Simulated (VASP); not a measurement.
A run of VASP 6.6.1 is set up as follows.

Contents of INCAR:

```
PREC = Accurate
ENCUT = 520
EDIFF = 1E-6
ISMEAR = 0
SIGMA = 0.02
LREAL = False
LASPH = True
NELM = 120
ALGO = Normal
ISIF = 2
LWAVE = False
LCHARG = False
LDIPOL = True
IDIPOL = 3
DIPOL = 0.5 0.5 0.500
GGA = PS
NBANDS = 11
GGA_COMPAT = False
NELMDL = -8
```

The input KPOINTS:

```
Automatic mesh
0
Gamma
  12 12 1
```

POSCAR

```
SiC
1.0
    3.0445990000      0.0000000000      0.0000000000
   -1.5222990000      2.6367000000      0.0000000000
    0.0000000000      0.0000000000     18.0000000000
Si C
1 1
Direct
    0.3333333300      0.6666666700      0.5000000000
    0.6666666700      0.3333333300      0.5000000000
```

Potentials or basis: VASP PAW PBE potentials, release 64 (Si, C).

Run with:

```console
$ cat potpaw_PBE.64/Si/POTCAR potpaw_PBE.64/C/POTCAR > POTCAR
$ mpirun -np 1 vasp_std > vasp.out
```

Question: Predict the band gap on the k mesh.

Answer: 2.60 eV, indirect (least direct gap 2.69 eV).

The PBEsol single point behind this (2 atoms in its input) needed 3.1 min of wall time on one MPI rank of Intel Xeon 8259CL. The host was shared with other jobs, which can slow a run.
